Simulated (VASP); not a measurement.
Here is a VASP 6.6.1 calculation.

File INCAR:

```
ALGO     = Normal         # electronic algorithm
EDIFF    = 1E-6           # SCF threshold, eV
ENCUT    = 500            # plane-wave cutoff, eV
GGA      = PS             # functional
GGA_COMPAT= F            
ISIF     = 2              # what is computed and relaxed
ISMEAR   = 0              # smearing method
LASPH    = T              # aspherical terms in the spheres
LCHARG   = T              # write CHGCAR
LELF     = T              # ELF
LREAL    = F              # projectors in reciprocal space
LVHAR    = T            
LWAVE    = F              # write WAVECAR
NBANDS   = 14             # bands
NELM     = 120            # most SCF steps
PREC     = Accurate       # precision mode
SIGMA    = 0.02           # smearing width, eV
```

File KPOINTS:

```
k-points
0
Gamma
  12 12 12
```

The input POSCAR:

```
NaCl
1.0
    0.0000000000      2.6371914352      2.6371914352
    2.6371914352      0.0000000000      2.6371914352
    2.6371914352      2.6371914352      0.0000000000
Na Cl
1 1
Direct
    0.0000000000      0.0000000000      0.0000000000
    0.5000000000      0.5000000000      0.5000000000
```

Potentials or basis: VASP PAW PBE potentials, release 64 (Na_pv, Cl).

Command:

```console
$ cat potpaw_PBE.64/Na_pv/POTCAR potpaw_PBE.64/Cl/POTCAR > POTCAR
$ mpirun -np 1 vasp_std > vasp.out
```

(1) Predict the pressure.

(2) What does it give for the band gap on the k mesh?

Results:

(1) 7.2 GPa.

(2) 5.79 eV.

Caveat: the cell stands under pressure; the PAW data sets were made with another functional, which shifts forces and pressure a little.

Time and hardware: the PBEsol single point behind this (2 atoms in its input) needed 21 s of wall time on one MPI rank of Intel Xeon (Emerald Rapids). The host was shared, so the time is rough.
